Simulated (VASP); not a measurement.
Write the native input for VASP 6.6.1 that does the following.

| Quantity | Value |
| --- | --- |
| Task | single point |
| Functional | PBE |
| Potentials or basis | VASP PAW PBE potentials, release 64 (Fe) |
| Cutoff | 520 eV |
| k mesh | 17 × 17 × 10 |
| Occupations | fermi-dirac, width 0.08 eV |
| Spin | no spin polarisation |
| Dipole correction | no |
| Further INCAR settings | ALGO = Normal; EDIFF = 1e-07; NBANDS = 15 |

The structure of Fe lies in POSCAR:

```
Fe
1.0
    2.4584991612      0.0000000000      0.0000000000
   -1.2292495806      2.1291227288      0.0000000000
    0.0000000000      0.0000000000      3.8419344700
Fe
2
Direct
    0.3333333333      0.6666666667      0.2500000000
    0.6666666667      0.3333333333      0.7500000000
```

This cell differs from its parent crystal: equal xx and yy strain of +1 %.

One way to write it, as run:

INCAR

```
SYSTEM = Fe
PREC = Accurate
ENCUT = 520
EDIFF = 1E-7
ISMEAR = -1
SIGMA = 0.08
LREAL = .FALSE.
LASPH = .TRUE.
NELM = 60
ALGO = Normal
ISIF = 2
LWAVE = .FALSE.
LCHARG = .TRUE.
GGA = PE
LELF = .TRUE.
LVHAR = .TRUE.
NBANDS = 15
```

KPOINTS

```
regular mesh
0
G
  17 17 10
  0 0 0
```

Potentials or basis: VASP PAW PBE potentials, release 64 (Fe).

Launch:

```sh
$ cat potpaw_PBE.64/Fe/POTCAR > POTCAR
$ mpirun -np 1 vasp_std > vasp.out
```

It gave:

```json
{
 "Pressure": "3.9 GPa",
 "Band gap on the k mesh": "zero (band 8 reaches 7.88 eV, above the bottom of band 9 at 6.06 eV)"
}
```

Caveat: the cell differs from its parent crystal (equal xx and yy strain of +1 %); the run has no spin polarisation.

It took 44 s on 1 thread of Intel(R) Xeon(R) Platinum 8488C (Sapphire Rapids) (shared host), peak memory 0.16 GiB.
